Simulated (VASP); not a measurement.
MgSe:

```
Se Mg
1.0
     0.00000    2.96893    2.96893
     2.96893    0.00000    2.96893
     2.96893    2.96893    0.00000
Se Mg
1 1
Direct
  0.75000 0.75000 0.75000
  0.00000 0.00000 0.00000
```

Base run:

| Property | Result |
| --- | --- |
| Program | VASP 6.6.1 |
| Functional | HSE06 |
| Potentials or basis | VASP PAW PBE potentials, release 64 (Se, Mg) |
| Cutoff | 520 eV |
| k mesh | 6 × 6 × 6 |
| Occupations | fermi-dirac, width 0.05 eV |
| Spin | no spin polarisation |

Its results: band gap on the k mesh 3.63 eV; pressure 0.2 GPa.

Task: The run is repeated on the same cell with these changes: functional from HSE06 to PBE0; k mesh from 6 × 6 × 6 to 4 × 4 × 4. What comes out?

Result: Band gap on the k mesh 4.34 eV; pressure 0.2 GPa.

Several settings changed at once.

Caveats: some runs use coarse meshes; the PAW data sets were made with another functional, which shifts forces and pressure a little.

Wall time of the runs with 2 atoms in the input: PBE0 single point, 72 s on one MPI rank of Intel Xeon Platinum 8488C (Sapphire Rapids); HSE06 single point, 17 min on one MPI rank of virtual AMD Turin. Each time covers all that its run computed. The hosts were shared, so the times are rough.
